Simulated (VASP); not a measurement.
ZnO:

```
Zn O
1.0
     2.97686    0.00000    0.00000
    -1.48843    2.57804    0.00000
     0.00000    0.00000    5.12563
Zn O
2 2
Direct
  0.00000 0.00000 0.00000
  0.00000 0.00000 0.50000
  0.33333 0.66667 0.25000
  0.66667 0.33333 0.75000
```

Base run:

| Property | Result |
| --- | --- |
| Program | VASP 6.6.1 |
| Functional | PBE |
| Potentials or basis | VASP PAW PBE potentials, release 64 (Zn, O) |
| Cutoff | 600 eV |
| k mesh | 12 × 12 × 4 |
| Occupations | gaussian, width 0.01 eV |
| Spin | no spin polarisation |

Its results: band gap on the k mesh 0.73 eV; pressure 8.7 GPa.

Question: The run is repeated on the same cell with these changes: functional from PBE to r2SCAN; cutoff from 600 eV to 660 eV; k mesh from 12 × 12 × 4 to 6 × 6 × 4. What comes out?

Answer: Band gap on the k mesh 1.34 eV; pressure 1.0 GPa.

Several settings changed at once.

Caveats: the cell stands under pressure (at least some runs); semilocal functionals underestimate gaps, and a narrow one can read as zero (at least some runs); the PAW data sets were made with another functional, which shifts forces and pressure a little (at least some runs).

Wall time of the runs with 4 atoms in the input: PBE single point, 39 s; r2SCAN single point, 1.8 min. They ran on one MPI rank of Intel Xeon Platinum 8259CL (Skylake/Cascade Lake). Launch command: `mpirun -np 1 vasp_std > vasp.out`. This isn't a like-for-like benchmark. The hosts were shared, so the times are rough.
